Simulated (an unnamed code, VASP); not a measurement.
# Two plane-wave programs on SiSe2

```
CELL_PARAMETERS angstrom
-3.35041 5.59634 2.96647
3.35041 -5.59634 2.96647
3.35041 5.59634 -2.96647
ATOMIC_POSITIONS crystal
Si 0.25000 0.25000 0.00000
Si 0.75000 0.75000 0.00000
Se 0.11013 0.81249 0.92263
Se 0.88987 0.18751 0.07737
Se 0.61013 0.68751 0.29764
Se 0.38987 0.31249 0.70236
```

Alike in both runs: task single point; functional PBE; k mesh 6 × 6 × 6; occupations gaussian, width 0.05 eV; no spin polarisation.

|  | VASP | unnamed code |
| --- | --- | --- |
| version | VASP 6.6.1 | unnamed code |
| potentials or method | VASP PAW PBE potentials, release 64 (Si, Se) | scalar-relativistic, plane waves, PAW |
| plane-wave cutoff (eV) | 500 | 420 |
| valence electrons in the cell | 32 | 72 |

The unnamed code gave:

```
gap on the k mesh at the Fermi level (eV) : 2.26
pressure (GPa)                            : 0.0
rms of the force components (eV/Å)        : 0.002
```

Problem. Which values does VASP return?

Solution. gap on the k mesh at the Fermi level (eV): 2.27; pressure (GPa): 0.1; rms of the force components (eV/Å): 0.013.

Atom by atom the forces differ by 0.013 eV/Å (rms over components). The functional is the same, so the differences come from potentials, cutoffs and numerics. VASP's potentials hold 32 valence electrons a cell and the unnamed code's 72, so a difference there can come from the potentials and not from the codes.

Time and hardware:

- unnamed code: 25 s of wall time on 4 threads of an Arm Neoverse V2, started by `dft run input.yaml --threads 4 --pin off --max-ram 7168MiB --backend cpu --events-out ev --progress --plain --runs-dir out`.

Each time is that of a single run on a host shared with other jobs, which can slow it. A time includes anything else that the run computed. The unnamed code was a development build. These times show the scale of the cost.
